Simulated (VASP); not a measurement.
# CaO (P6_3/mmc) in VASP: further runs, part 2 of 3

VASP 6.6.1.

## Step 3: Single point, PBE

This run uses another cell than the first one, of 14.22 Å³/atom.

The input, INCAR:

```
SYSTEM = CaO
ALGO = Normal
EDIFF = 1E-6
ENCUT = 520
GGA = PE
ISIF = 2
ISMEAR = 0
LASPH = .True.
LCHARG = .False.
LREAL = .False.
LWAVE = .False.
NBANDS = 24
NELM = 60
PREC = Accurate
SIGMA = 0.02
```

The input, KPOINTS:

```
k-points
0
Gamma
  9 9 6
  0 0 0
```

The input, POSCAR:

```
CaO
1.0
    3.3459650800      0.0000000000      0.0000000000
   -1.6729825400      2.8976907595      0.0000000000
    0.0000000000      0.0000000000      5.8664392943
Ca O
2 2
Direct
    0.0000000000      0.0000000000      0.0000000000
    0.0000000000      0.0000000000      0.5000000000
    0.3333333333      0.6666666667      0.2500000000
    0.6666666667      0.3333333333      0.7500000000
```

Potentials or basis: VASP PAW PBE potentials, release 64 (Ca_sv, O).

Started as:

```
> cat potpaw_PBE.64/Ca_sv/POTCAR potpaw_PBE.64/O/POTCAR > POTCAR
> mpirun -np 1 vasp_std > vasp.out
```

OUTCAR:

```text
SYSTEM = CaO
   EDIFF = 1E-6
   ENCUT = 520
   GGA = PE
   ISIF = 2
   ISMEAR = 0
   LASPH = .True.
   LREAL = .False.
   NELM = 60
   PREC = Accurate

 ion  position               nearest neighbor table
   1  0.000  0.000  0.000-   3 2.43   4 2.43   4 2.43   3 2.43   4 2.43   3 2.43   2 2.93   2 2.93

   2  0.000  0.000  0.500-   3 2.43   4 2.43   4 2.43   3 2.43   4 2.43   3 2.43   1 2.93   1 2.93

   3  0.333  0.667  0.250-   1 2.43   2 2.43   1 2.43   2 2.43   1 2.43   2 2.43
   4  0.667  0.333  0.750-   1 2.43   2 2.43   1 2.43   2 2.43   1 2.43   2 2.43

  LATTYP: Found a hexagonal cell.
 ALAT       =     3.3459650800
 C/A-ratio  =     1.7532876626

  Lattice vectors:

 A1 = (   3.3459650800,   0.0000000000,   0.0000000000)
 A2 = (  -1.6729825400,   2.8976907595,   0.0000000000)
 A3 = (   0.0000000000,   0.0000000000,   5.8664392943)

Analysis of symmetry for initial positions (statically):
=====================================================================
 Subroutine PRICEL returns:
 Original cell was already a primitive cell.

 Routine SETGRP: Setting up the symmetry group for a
 hexagonal supercell.

 Subroutine GETGRP returns: Found 24 space group operations
 (whereof 12 operations were pure point group operations)
 out of a pool of 24 trial point group operations.

The static configuration has the point symmetry D_3d.
 The point group associated with its full space group is D_6h.

Analysis of symmetry for dynamics (positions and initial velocities):
=====================================================================
 Subroutine PRICEL returns:
 Original cell was already a primitive cell.

 Routine SETGRP: Setting up the symmetry group for a
 hexagonal supercell.

 Subroutine GETGRP returns: Found 24 space group operations
 (whereof 12 operations were pure point group operations)
 out of a pool of 24 trial point group operations.

The dynamic configuration has the point symmetry D_3d.
 The point group associated with its full space group is D_6h.

 Subroutine INISYM returns: Found 24 space group operations
 (whereof 12 operations are pure point group operations),
 and found     1 'primitive' translations

----------------------------------------------------------------------------------------

                                     Primitive cell

  volume of cell :      56.8785

  direct lattice vectors                    reciprocal lattice vectors
     3.345965080  0.000000000  0.000000000     0.298867435  0.172551194  0.000000000
    -1.672982540  2.897690760  0.000000000     0.000000000  0.345102388  0.000000000
     0.000000000  0.000000000  5.866439294     0.000000000  0.000000000  0.170461152

  length of vectors
     3.345965080  3.345965080  5.866439294     0.345102388  0.345102388  0.170461152

  position of ions in fractional coordinates (direct lattice)
     0.000000000  0.000000000  0.000000000
     0.000000000  0.000000000  0.500000000
     0.333333333  0.666666667  0.250000000
     0.666666667  0.333333333  0.750000000

  ion indices of the primitive-cell ions
   primitive index   ion index
                 1           1
                 2           2
                 3           3
                 4           4

[... 26 lines left out ...]
 Following reciprocal coordinates:
            Coordinates               Weight
  0.000000  0.000000  0.000000      1.000000
  0.111111  0.000000  0.000000      6.000000
  0.222222  0.000000  0.000000      6.000000
  0.333333 -0.000000  0.000000      6.000000
  0.444444  0.000000  0.000000      6.000000
  0.111111  0.111111  0.000000      6.000000
[... 16 lines left out ...]
  0.333333  0.222222  0.166667     24.000000
  0.333333  0.333333  0.166667      4.000000
 [... further k-points ...]
   k-points           NKPTS =     48   k-points in BZ     NKDIM =     48   number of bands    NBANDS=     24
   number of dos      NEDOS =    301   number of ions     NIONS =      4
   total plane-waves  NPLWV =  37632
   dimension x,y,z NGX =    28 NGY =   28 NGZ =   48
   dimension x,y,z NGXF=    56 NGYF=   56 NGZF=   96
   ions per type =               2   2
   NGX,Y,Z   is equivalent  to a cutoff of  13.91, 13.91, 13.60 a.u.
   NGXF,Y,Z  is equivalent  to a cutoff of  27.82, 27.82, 27.20 a.u.
 SYSTEM =  CaO
   PREC   = accura    normal or accurate (medium, high low for compatibility)
   ISTART =      0    job   : 0-new  1-cont  2-samecut
   ICHARG =      2    charge: 1-file 2-atom 10-const
   ISPIN  =      1    spin polarized calculation?
   LNONCOLLINEAR =      F non collinear calculations
   LSORBIT =      F    spin-orbit coupling
   LASPH  =      T    aspherical Exc in radial PAW
   ENCUT  =  520.0 eV  38.22 Ry    6.18 a.u.   6.22  6.22 10.91*2*pi/ulx,y,z
   NELM   =     60;   NELMIN=  2; NELMDL= -5     # of ELM steps
   EDIFF  = 0.1E-05   stopping-criterion for ELM
   LREAL  =      F    real-space projection
   EDIFFG = 0.1E-04   stopping-criterion for IOM
   NSW    =      0    number of steps for IOM
   IBRION =     -1    ionic relax: 0-MD 1-quasi-New 2-CG
   NFREE  =      0    steps in history (QN), initial steepest desc. (CG)
   ISIF   =      2    stress and relaxation
   ISYM   =      2    0-nonsym 1-usesym 2-fastsym
   POTIM  = 0.5000    time-step for ionic-motion
   TEBEG  =    0.0;   TEEND  =   0.0 temperature during run
   PSTRESS=    0.0 pullay stress
   NELECT =      32.0000    total number of electrons
   NUPDOWN=      -1.0000    fix difference up-down
   EMIN   =  10.00;   EMAX   =-10.00  energy-range for DOS
   EFERMI =   0.00;   METHOD = LEGACY
   ISMEAR =     0;   SIGMA  =   0.02  broadening in eV -4-tet -1-fermi 0-gaus
   EFERMI_NEDOS =   21; number of points for ismear=-14 and -15
   IALGO  =     38    algorithm
   IMIX   =      4    mixing-type and parameters
     AMIX     =   0.40;   BMIX     =  1.00
     AMIX_MAG =   1.60;   BMIX_MAG =  1.00
  volume/ion in A,a.u.               =      14.22        95.96
  Fermi-wavevector in a.u.,A,eV,Ry     =   1.351477  2.553922 24.850924  1.826491
  Thomas-Fermi vector in A             =   2.478896
   LORBIT       =      0    0 simple, 1 ext, 2 COOP (PROOUT), +10 PAW based schemes
   GGA     = PE    functional components
   LHFCALC =     F    Hartree Fock is set to
   AEXX    =    0.0000 exact exchange contribution
   IVDW    =     0    specifies the selected vdW correction
   LEPSILON=     F    determine dielectric tensor
   LRPA    =     F    only Hartree local field effects (RPA)
 non-spin polarized calculation
 Gauss-broadening in eV      SIGMA  =   0.02
  energy-cutoff  :      520.00
  volume of cell :       56.88
 maximum number of plane-waves:      1569
 NGX is ok and might be reduce to    28

 number of electron      31.9999999 magnetization

 Free energy of the ion-electron system (eV)
  ---------------------------------------------------
  ext. energy  EPLUGINS =         0.00000000
  ---------------------------------------------------
  free energy    TOTEN  =       -24.96656082 eV

  energy without entropy =      -24.96656082  energy(sigma->0) =      -24.96656082

 E-fermi :   2.5546     XC(G=0): -10.3418

 val. band max:        2.3515233404   @ k =   0.0000   0.0000   0.0000
 cond. band min:       6.1371773587   @ k =   0.0000   0.0000   0.0000
 fundamental gap:      3.7856540183
 Fermi energy:         2.5546011520

 k-point     1 :       0.0000    0.0000    0.0000
  band No.  band energies     occupation
      1     -35.7971      2.00000
      2     -35.6429      2.00000
      3     -17.7953      2.00000
      4     -16.5631      2.00000
      5     -16.5631      2.00000
      6     -16.4391      2.00000
[... 637 lines left out ...]
     23      10.6006      0.00000
     24      11.5723      0.00000

 [... further k-points ...]

------------------------ aborting loop because EDIFF is reached ----------------------------------------

  FORCE on cell =-STRESS in cart. coord.  units (eV):
  Direction    XX          YY          ZZ          XY          YZ          ZX
  --------------------------------------------------------------------------------------
  -------------------------------------------------------------------------------------
  Total        0.1812138      0.1812138      0.2476795      0.0000000      0.0000000      0.0000000
  in kB        5.1045067      5.1045067      6.9767428      0.0000000      0.0000000      0.0000000
  external PRESSURE =       5.7285854 kB  Pullay stress =       0.0000000 kB

 VOLUME and BASIS-vectors are now :
 -----------------------------------------------------------------------------
  energy-cutoff  :      520.00
  volume of cell :       56.88
      direct lattice vectors                 reciprocal lattice vectors
     3.345965080  0.000000000  0.000000000     0.298867435  0.172551194  0.000000000
    -1.672982540  2.897690760  0.000000000     0.000000000  0.345102388  0.000000000
     0.000000000  0.000000000  5.866439294     0.000000000  0.000000000  0.170461152

 POSITION                                       TOTAL-FORCE (eV/Angst)
 -----------------------------------------------------------------------------------
      0.00000      0.00000      0.00000         0.000000      0.000000     -0.000000
      0.00000      0.00000      2.93322        -0.000000      0.000000     -0.000000
     -0.00000      1.93179      1.46661        -0.000000      0.000000      0.000000
      1.67298      0.96590      4.39983         0.000000     -0.000000     -0.000000
 -----------------------------------------------------------------------------------
    total drift:                                0.000000     -0.000000      0.000000

  FREE ENERGIE OF THE ION-ELECTRON SYSTEM (eV)
  ---------------------------------------------------
  free  energy   TOTEN  =       -24.9665608212 eV

  energy  without entropy=      -24.9665608212  energy(sigma->0) =      -24.96656082
```

stdout:

```text
POSCAR found type information on POSCAR CaO
 POSCAR found :  2 types and       4 ions
 scaLAPACK will be used
 LDA part: xc-table for (Slater+PW92), standard interpolation
 POSCAR, INCAR and KPOINTS ok, starting setup
 FFT: planning ... GRIDC
 FFT: planning ... GRID_SOFT
 FFT: planning ... GRID
 WAVECAR not read
 entering main loop
```

Run time: 31 s. Hardware: 1 thread of Intel Xeon 6975P-C (Granite Rapids), shared host; peak memory 0.21 GiB.

Results:

```yaml
Free_energy: -24.9666 eV
Pressure: 0.6 GPa
Band_gap_on_the_k_mesh: 3.79 eV
```

Stress tensor (GPa, compression positive):
```
0.51 0.00 0.00
0.00 0.51 0.00
0.00 0.00 0.70
```

Levels at points of the mesh, in eV from the valence-band top:
```csv
k point,band 13,band 14,band 15,band 16,band 17,band 18,band 19,band 20
"(0.00, 0.00, 0.00)",-1.04,-0.25,0.00,0.00,3.79,4.76,6.32,6.32
"(0.00, 0.00, 0.50)",-0.56,-0.56,-0.56,-0.56,5.77,5.77,6.55,6.55
```

A k mesh can miss the band edges.

## Step 4: Single point, PBE

The input, INCAR:

```
SYSTEM = CaO
  PREC = Accurate
  ENCUT = 520
  EDIFF = 1E-7
  ISMEAR = 0
  SIGMA = 0.02
  LREAL = .FALSE.
  LASPH = .TRUE.
  NELM = 100
  ALGO = Normal
  ISIF = 2
  LWAVE = .FALSE.
  LCHARG = .FALSE.
  GGA = PE
  NBANDS = 42
```

The input, KPOINTS:

```
regular mesh
0
G
  9 9 3
  0 0 0
```

The input, POSCAR:

```
CaO
1.0
    3.3757460432      0.0000000000      0.0000000000
   -1.6878730216      2.9234818301      0.0000000000
    0.0000000000      0.0000000000     11.4305339078
Ca O
4 4
Direct
    0.0000000000      0.0000000000      0.0000000000
    0.3333333333      0.6666666667      0.2500000000
    0.0000000000      0.0000000000      0.5000000000
    0.6666666667      0.3333333333      0.7500000000
    0.6666666667      0.3333333333      0.1225009499
    0.6666666667      0.3333333333      0.3774990501
    0.3333333333      0.6666666667      0.6225009499
    0.3333333333      0.6666666667      0.8774990501
```

Started as:

```
> cat potpaw_PBE.64/Ca_sv/POTCAR potpaw_PBE.64/O/POTCAR > POTCAR
> mpirun -np 1 vasp_std > vasp.out
```

Wall time 78 s (1 thread of Intel Xeon 6975P-C (Granite Rapids), shared host); peak memory 0.29 GiB.

It converged, with:

```yaml
Free_energy: -50.6890 eV
Pressure: 0.5 GPa
Largest_force: 0.005 eV/Å
Band_gap_on_the_k_mesh: 3.44 eV (least direct gap 3.79 eV)
```

Forces in eV/Å, atoms in the order of the input:
```
Ca   0.000  0.000  0.000
Ca   0.000  0.000  0.000
Ca   0.000  0.000  0.000
Ca   0.000  0.000  0.000
O    0.000  0.000  0.005
O    0.000  0.000 -0.005
O    0.000  0.000  0.005
O    0.000  0.000 -0.005
```

Levels at points of the mesh, in eV from the valence-band top:
```tsv
k point	band 30	band 31	band 32	band 33	band 34	band 35
(0.00, 0.00, 0.00)	-0.38	-0.38	0.00	3.99	5.32	5.64
```

A k mesh can miss the band edges.

(Part 2 of 3 ends here.)
